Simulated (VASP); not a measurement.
A run of VASP 6.6.1 is set up as follows.

INCAR

```
SYSTEM = Ti2Co
ALGO     = Fast           ! electronic algorithm
EDIFF    = 1E-6           ! SCF threshold, eV
EDIFFG   = -0.01          ! ionic threshold
ENCUT    = 600            ! plane-wave cutoff, eV
GGA      = PS             ! functional
IBRION   = 2              ! ionic algorithm
ISIF     = 3              ! what is computed and relaxed
ISMEAR   = 0              ! smearing method
LASPH    = .True.         ! aspherical terms in the spheres
LCHARG   = .False.        ! write CHGCAR
LREAL    = .False.        ! projectors in reciprocal space
LWAVE    = .False.        ! write WAVECAR
NELM     = 60             ! most SCF steps
NSW      = 80             ! ionic steps
PREC     = Accurate       ! precision mode
SIGMA    = 0.1            ! smearing width, eV
```

KPOINTS

```
k-points
0
Gamma
  10 10 10
  0 0 0
```

POSCAR

```
Ti2Co
1.0
    0.0000000000      3.3650000000      3.3650000000
    3.3650000000      0.0000000000      3.3650000000
    3.3650000000      3.3650000000      0.0000000000
Ti Co
4 2
Direct
    0.1250000000      0.1250000000      0.1250000000
    0.6250000000      0.1250000000      0.1250000000
    0.1250000000      0.1250000000      0.6250000000
    0.1250000000      0.6250000000      0.1250000000
    0.5000000000      0.5000000000      0.5000000000
    0.7500000000      0.7500000000      0.7500000000
```

Potentials or basis: VASP PAW PBE potentials, release 64 (Ti_sv, Co).

Run with:

```bash
$ cat potpaw_PBE.64/Ti_sv/POTCAR potpaw_PBE.64/Co/POTCAR > POTCAR
$ mpirun -np 1 vasp_std > vasp.out
```

Q: What does it give for the relaxed volume?

A: 14.01 Å³/atom.

Q: Estimate the space group after relaxing (to 0.1 Å).

A: Fd-3m (No. 227).

Q: What does it give for the band gap on the k mesh?

A: Zero (bands 33 and 34 overlap by 0.47 eV).

Q: Estimate the relaxed cell.

A: a = 4.917 Å, b = 4.917 Å, c = 4.917 Å, α = 60.00°, β = 60.00°, γ = 60.00°.

Final structure:
```yaml
crystal:
  lattice:
    - [0.00000, 3.47692, 3.47692]
    - [3.47692, 0.00000, 3.47692]
    - [3.47692, 3.47692, 0.00000]
  atoms:
    - { symbol: Ti, position: [0.12500, 0.12500, 0.12500] }
    - { symbol: Ti, position: [0.62500, 0.12500, 0.12500] }
    - { symbol: Ti, position: [0.12500, 0.12500, 0.62500] }
    - { symbol: Ti, position: [0.12500, 0.62500, 0.12500] }
    - { symbol: Co, position: [0.50000, 0.50000, 0.50000] }
    - { symbol: Co, position: [0.75000, 0.75000, 0.75000] }
```

Caveat: the PAW data sets were made with another functional, which shifts forces and pressure a little; the run has no spin polarisation. Spin polarisation is off, so any magnetic state and its effect on volume and gap are missing.

The PBEsol cell relaxation behind this (6 atoms in its input) took 31 min of wall time on one MPI rank of Intel Xeon 6975P-C (Granite Rapids). The host was shared, so the time is rough.
